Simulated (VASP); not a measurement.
# Ge in VASP: single point with revPBE+D3(BJ)

Aim: the single point of Ge with revPBE+D3(BJ).

All numbers are computed with VASP 6.6.1; they aren't measurements. Logs are shortened: lines on timing, memory, paths and dates and some standing lists are left out, and cuts for length are marked.

## 1. The cell of the first run

The cell holds a sheet with vacuum, 2 atoms: a = 4.026 Å, b = 4.026 Å, c = 25.160 Å, α = 90.00°, β = 90.00°, γ = 120.00°.

## 2. Single point, revPBE+D3(BJ)

File INCAR:

```
SYSTEM = Ge
  PREC = Accurate
  ENCUT = 410
  EDIFF = 1E-6
  ISMEAR = 0
  SIGMA = 0.03
  LREAL = .FALSE.
  LASPH = .TRUE.
  NELM = 120
  ALGO = Normal
  ISIF = 2
  LWAVE = .FALSE.
  LCHARG = .FALSE.
  LDIPOL = .TRUE.
  IDIPOL = 3
  DIPOL = 0.5 0.5 0.292
  GGA = RE
  IVDW = 12
  NBANDS = 21
  GGA_COMPAT = .FALSE.
  NELMDL = -8
```

File KPOINTS:

```
Automatic mesh
0
G
  12 12 1
  0 0 0
```

File POSCAR:

```
Ge
1.0
    4.0255251583      0.0000000000      0.0000000000
   -2.0127625791      3.4862070506      0.0000000000
    0.0000000000      0.0000000000     25.1599999975
Ge
2
Direct
    0.3333333333      0.6666666667      0.2778106075
    0.6666666667      0.3333333333      0.3056552113
```

Potentials or basis: VASP PAW PBE potentials, release 64 (Ge_d).

Started as:

```bash
$ cat potpaw_PBE.64/Ge_d/POTCAR > POTCAR
$ mpirun -np 1 vasp_std > vasp.out
```

OUTCAR:

```text
SYSTEM = Ge
   PREC = Accurate
   ENCUT = 410
   EDIFF = 1E-6
   ISMEAR = 0
   LREAL = .FALSE.
   LASPH = .TRUE.
   NELM = 120
   ISIF = 2
   GGA = RE
   IVDW = 12
   NELMDL = -8
 IVDW          = 12

 ion  position               nearest neighbor table
   1  0.333  0.667  0.278-   2 2.43   2 2.43   2 2.43
   2  0.667  0.333  0.306-   1 2.43   1 2.43   1 2.43

  LATTYP: Found a hexagonal cell.
 ALAT       =     4.0255251583
 C/A-ratio  =     6.2501161980

  Lattice vectors:

 A1 = (   4.0255251583,   0.0000000000,   0.0000000000)
 A2 = (  -2.0127625791,   3.4862070506,   0.0000000000)
 A3 = (   0.0000000000,   0.0000000000,  25.1599999975)

Analysis of symmetry for initial positions (statically):
=====================================================================
 Subroutine PRICEL returns:
 Original cell was already a primitive cell.

 Routine SETGRP: Setting up the symmetry group for a
 hexagonal supercell.

 Subroutine GETGRP returns: Found 12 space group operations
 (whereof  6 operations were pure point group operations)
 out of a pool of 24 trial point group operations.

The static configuration has the point symmetry C_3v.
 The point group associated with its full space group is D_3d.

Analysis of symmetry for dynamics (positions and initial velocities):
=====================================================================
 Subroutine PRICEL returns:
 Original cell was already a primitive cell.

 Routine SETGRP: Setting up the symmetry group for a
 hexagonal supercell.

 Subroutine GETGRP returns: Found 12 space group operations
 (whereof  6 operations were pure point group operations)
 out of a pool of 24 trial point group operations.

The dynamic configuration has the point symmetry C_3v.
 The point group associated with its full space group is D_3d.

 Subroutine INISYM returns: Found 12 space group operations
 (whereof  6 operations are pure point group operations),
 and found     1 'primitive' translations

----------------------------------------------------------------------------------------

                                     Primitive cell

  volume of cell :     353.0908

  direct lattice vectors                    reciprocal lattice vectors
     4.025525158  0.000000000  0.000000000     0.248414793  0.143422348  0.000000000
    -2.012762579  3.486207051  0.000000000     0.000000000  0.286844696  0.000000000
     0.000000000  0.000000000 25.159999998     0.000000000  0.000000000  0.039745628

  length of vectors
     4.025525158  4.025525158 25.159999998     0.286844696  0.286844696  0.039745628

  position of ions in fractional coordinates (direct lattice)
     0.333333333  0.666666667  0.277810608
     0.666666667  0.333333333  0.305655211

  ion indices of the primitive-cell ions
   primitive index   ion index
                 1           1
                 2           2

----------------------------------------------------------------------------------------

 KPOINTS: Automatic mesh

Automatic generation of k-mesh.
 Grid dimensions read from file:
 generate k-points for:   12   12    1

 Generating k-lattice:

  Cartesian coordinates                     Fractional coordinates (reciprocal lattice)
     0.020701233  0.011951862  0.000000000     0.083333333 -0.000000000  0.000000000
     0.000000000  0.023903725  0.000000000     0.000000000  0.083333333  0.000000000
     0.000000000  0.000000000  0.039745628     0.000000000  0.000000000  1.000000000

  Length of vectors
     0.023903725  0.023903725  0.039745628

  Shift w.r.t. Gamma in fractional coordinates (k-lattice)
     0.000000000  0.000000000  0.000000000

 Subroutine IBZKPT returns following result:
 ===========================================

 Found     19 irreducible k-points:

 Following reciprocal coordinates:
            Coordinates               Weight
  0.000000  0.000000  0.000000      1.000000
  0.083333  0.000000  0.000000      6.000000
  0.166667  0.000000  0.000000      6.000000
  0.250000  0.000000  0.000000      6.000000
  0.333333  0.000000  0.000000      6.000000
  0.416667  0.000000  0.000000      6.000000
[... 11 lines left out ...]
  0.333333  0.250000  0.000000     12.000000
  0.333333  0.333333  0.000000      2.000000
   k-points           NKPTS =     19   k-points in BZ     NKDIM =     19   number of bands    NBANDS=     21
   number of dos      NEDOS =    301   number of ions     NIONS =      2
   total plane-waves  NPLWV = 131712
   dimension x,y,z NGX =    28 NGY =   28 NGZ =  168
   dimension x,y,z NGXF=    56 NGYF=   56 NGZF=  336
   ions per type =               2
   NGX,Y,Z   is equivalent  to a cutoff of  11.56, 11.56, 11.10 a.u.
   NGXF,Y,Z  is equivalent  to a cutoff of  23.13, 23.13, 22.20 a.u.
 SYSTEM =  Ge
   PREC   = accura    normal or accurate (medium, high low for compatibility)
   ISTART =      0    job   : 0-new  1-cont  2-samecut
   ICHARG =      2    charge: 1-file 2-atom 10-const
   ISPIN  =      1    spin polarized calculation?
   LNONCOLLINEAR =      F non collinear calculations
   LSORBIT =      F    spin-orbit coupling
   LASPH  =      T    aspherical Exc in radial PAW
   ENCUT  =  410.0 eV  30.13 Ry    5.49 a.u.   6.65  6.65 41.54*2*pi/ulx,y,z
   NELM   =    120;   NELMIN=  2; NELMDL= -8     # of ELM steps
   EDIFF  = 0.1E-05   stopping-criterion for ELM
   LREAL  =      F    real-space projection
   EDIFFG = 0.1E-04   stopping-criterion for IOM
   NSW    =      0    number of steps for IOM
   IBRION =     -1    ionic relax: 0-MD 1-quasi-New 2-CG
   NFREE  =      0    steps in history (QN), initial steepest desc. (CG)
   ISIF   =      2    stress and relaxation
   ISYM   =      2    0-nonsym 1-usesym 2-fastsym
   POTIM  = 0.5000    time-step for ionic-motion
   TEBEG  =    0.0;   TEEND  =   0.0 temperature during run
   PSTRESS=    0.0 pullay stress
   NELECT =      28.0000    total number of electrons
   NUPDOWN=      -1.0000    fix difference up-down
   EMIN   =  10.00;   EMAX   =-10.00  energy-range for DOS
   EFERMI =   0.00;   METHOD = LEGACY
   ISMEAR =     0;   SIGMA  =   0.03  broadening in eV -4-tet -1-fermi 0-gaus
   EFERMI_NEDOS =   21; number of points for ismear=-14 and -15
   IALGO  =     38    algorithm
   IMIX   =      4    mixing-type and parameters
     AMIX     =   0.40;   BMIX     =  1.00
     AMIX_MAG =   1.60;   BMIX_MAG =  1.00
  volume/ion in A,a.u.               =     176.55      1191.39
  Fermi-wavevector in a.u.,A,eV,Ry     =   0.703340  1.329120  6.730630  0.494687
  Thomas-Fermi vector in A             =   1.788284
   LORBIT       =      0    0 simple, 1 ext, 2 COOP (PROOUT), +10 PAW based schemes
   GGA     = RE    functional components
   LHFCALC =     F    Hartree Fock is set to
   AEXX    =    0.0000 exact exchange contribution
   IVDW    =    12    specifies the selected vdW correction
   LEPSILON=     F    determine dielectric tensor
   LRPA    =     F    only Hartree local field effects (RPA)
 non-spin polarized calculation
 Gauss-broadening in eV      SIGMA  =   0.03
  energy-cutoff  :      410.00
  volume of cell :      353.09
 maximum number of plane-waves:      6719
 NGX is ok and might be reduce to    28

 dipolmoment           0.000000      0.000000     -0.000002 electrons x Angstroem

 number of electron      27.9999990 magnetization

 dipolmoment           0.000000      0.000000      0.000000 electrons x Angstroem

 Free energy of the ion-electron system (eV)
  ---------------------------------------------------
  ext. energy  EPLUGINS =         0.00000000
  ---------------------------------------------------
  free energy    TOTEN  =        -7.61888307 eV

  energy without entropy =       -7.61841291  energy(sigma->0) =       -7.61864799

 E-fermi :  -3.2077     XC(G=0):  -1.8266

 val. band max:       -3.2077145999   @ k =   0.3333   0.3333   0.0000
 cond. band min:      -3.2077129887   @ k =   0.3333   0.3333   0.0000
 fundamental gap:      0.0000016112
 Fermi energy:        -3.2077137943

 k-point     1 :       0.0000    0.0000    0.0000
  band No.  band energies     occupation
      1     -27.7053      2.00000
      2     -27.7053      2.00000
      3     -27.6552      2.00000
      4     -27.6552      2.00000
      5     -27.6530      2.00000
      6     -27.5916      2.00000
[... 13 lines left out ...]
     20       1.1381      0.00000
     21       1.5959      0.00000

 k-point     2 :       0.0833    0.0000    0.0000
  band No.  band energies     occupation
      1     -27.7091      2.00000
      2     -27.7078      2.00000
      3     -27.6642      2.00000
      4     -27.6513      2.00000
      5     -27.6415      2.00000
      6     -27.5871      2.00000
[... 13 lines left out ...]
     20       1.2193      0.00000
     21       1.6575      0.00000

 k-point     3 :       0.1667    0.0000    0.0000
  band No.  band energies     occupation
      1     -27.7164      2.00000
      2     -27.7129      2.00000
      3     -27.6736      2.00000
      4     -27.6426      2.00000
      5     -27.6289      2.00000
      6     -27.5741      2.00000
[... 13 lines left out ...]
     20       1.7512      0.00000
     21       1.8440      0.00000
[... 337 lines left out ...]
 k-point    18 :       0.3333    0.2500    0.0000
  band No.  band energies     occupation
      1     -27.7414      2.00000
      2     -27.7140      2.00000
      3     -27.7089      2.00000
      4     -27.6155      2.00000
      5     -27.5683      2.00000
      6     -27.5471      2.00000
[... 13 lines left out ...]
     20       3.8981      0.00000
     21       4.1074      0.00000

 k-point    19 :       0.3333    0.3333    0.0000
  band No.  band energies     occupation
      1     -27.7440      2.00000
      2     -27.7117      2.00000
      3     -27.7117      2.00000
      4     -27.6130      2.00000
      5     -27.5526      2.00000
      6     -27.5492      2.00000
[... 13 lines left out ...]
     20       3.6939      0.00000
     21       3.9457      0.00000

------------------------ aborting loop because EDIFF is reached ----------------------------------------

 vacuum level on the upper side and lower side of the slab       (xc-potential included)        -0.010        -0.010

 Edisp (eV)   -0.61157

 E8    (eV) :    -0.4490

  FORCE on cell =-STRESS in cart. coord.  units (eV):
  Direction    XX          YY          ZZ          XY          YZ          ZX
  --------------------------------------------------------------------------------------
  -------------------------------------------------------------------------------------
  Total      -0.13656    -0.13656    -0.11982    -0.00000     0.00000    -0.00000
  in kB      -0.61964    -0.61964    -0.54369    -0.00000     0.00000    -0.00000
  external pressure =       -0.59 kB  Pullay stress =        0.00 kB

 VOLUME and BASIS-vectors are now :
 -----------------------------------------------------------------------------
  energy-cutoff  :      410.00
  volume of cell :      353.09
      direct lattice vectors                 reciprocal lattice vectors
     4.025525158  0.000000000  0.000000000     0.248414793  0.143422348  0.000000000
    -2.012762579  3.486207051  0.000000000     0.000000000  0.286844696  0.000000000
     0.000000000  0.000000000 25.159999998     0.000000000  0.000000000  0.039745628

 POSITION                                       TOTAL-FORCE (eV/Angst)
 -----------------------------------------------------------------------------------
     -0.00000      2.32414      6.98971        -0.000000      0.000000      0.002349
      2.01276      1.16207      7.69029         0.000000     -0.000000     -0.002349
 -----------------------------------------------------------------------------------
    total drift:                               -0.000000      0.000000     -0.000011

  FREE ENERGIE OF THE ION-ELECTRON SYSTEM (eV)
  ---------------------------------------------------
  free  energy   TOTEN  =        -8.2304485209 eV

  energy  without entropy=       -8.2299783629  energy(sigma->0) =       -8.23021344

 vacuum level on the upper side and lower side of the slab         1.159         1.159
```

It took 2.8 min on 1 thread of Intel Xeon 8259CL, shared host; peak memory 0.38 GiB.

What came out:

* Free energy: -8.2304 eV
* Band gap on the k mesh: zero (filled and empty bands touch)
* Dispersion energy per atom: -0.306 eV

Forces in eV/Å, atoms in the order of the input:
```
Ge   0.000  0.000  0.002
Ge   0.000  0.000 -0.002
```

Levels at points of the mesh, in eV from the Fermi level:
| k point | band 11 | band 12 | band 13 | band 14 | band 15 | band 16 | band 17 | band 18 |
| --- | --- | --- | --- | --- | --- | --- | --- | --- |
| (0.00, 0.00, 0.00) | -11.24 | -3.52 | -0.40 | -0.40 | 0.69 | 2.30 | 3.93 | 3.93 |
| (0.50, 0.00, 0.00) | -9.19 | -7.35 | -1.95 | -1.16 | 0.70 | 1.75 | 5.48 | 6.35 |

Caveat: the PAW data sets were made with another functional, which shifts forces and pressure a little.
